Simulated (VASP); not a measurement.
Input of a VASP 6.6.1 run:

INCAR

```
PREC     = Accurate       # precision mode
ENCUT    = 520            # plane-wave cutoff, eV
EDIFF    = 1E-6           # SCF threshold, eV
ISMEAR   = 0              # smearing method
SIGMA    = 0.1            # smearing width, eV
LREAL    = False          # projectors in reciprocal space
LASPH    = True           # aspherical terms in the spheres
NELM     = 150            # most SCF steps
ALGO     = Normal         # electronic algorithm
ISIF     = 2              # what is computed and relaxed
LWAVE    = False          # write WAVECAR
LCHARG   = False          # write CHGCAR
ISPIN    = 2              # spin polarisation
MAGMOM   = 0 0 1 1        # initial moments
LORBIT   = 11             # projections on sites
GGA      = PE             # functional
NBANDS   = 22             # bands
```

File KPOINTS:

```
regular mesh
0
Gamma
  6 6 2
```

POSCAR

```
SiO
1.0
    2.9641466119      0.0000000000      0.0000000000
   -1.4820733060      2.5670262664      0.0000000000
    0.0000000000      0.0000000000      7.8853190196
Si O
2 2
Direct
    0.3333333333      0.6666666667      0.2500000000
    0.6666666667      0.3333333333      0.7500000000
    0.3333333333      0.6666666667      0.7500000000
    0.6666666667      0.3333333333      0.2500000000
```

Potentials or basis: VASP PAW PBE potentials, release 64 (Si, O).

Run with:

```bash
$ cat potpaw_PBE.64/Si/POTCAR potpaw_PBE.64/O/POTCAR > POTCAR
$ mpirun -np 1 vasp_std > vasp.out
```

Task: What does it give for the band gap on the k mesh?

Result: Zero (filled and empty bands overlap).

Task: Predict the pressure.

Result: 30.5 GPa.

Stress tensor (GPa, compression positive):
```
48.67  0.00  0.00
 0.00 48.67  0.00
 0.00  0.00 -5.96
```

Caveat: the k points lie up to 0.41 Å⁻¹ apart, too coarse for converged energies and pressures of a metal.

The PBE single point behind this (4 atoms in its input) took 65 s of wall time on one MPI rank of Intel Xeon 6975P-C (Granite Rapids). The host was shared with other jobs, which can slow a run.
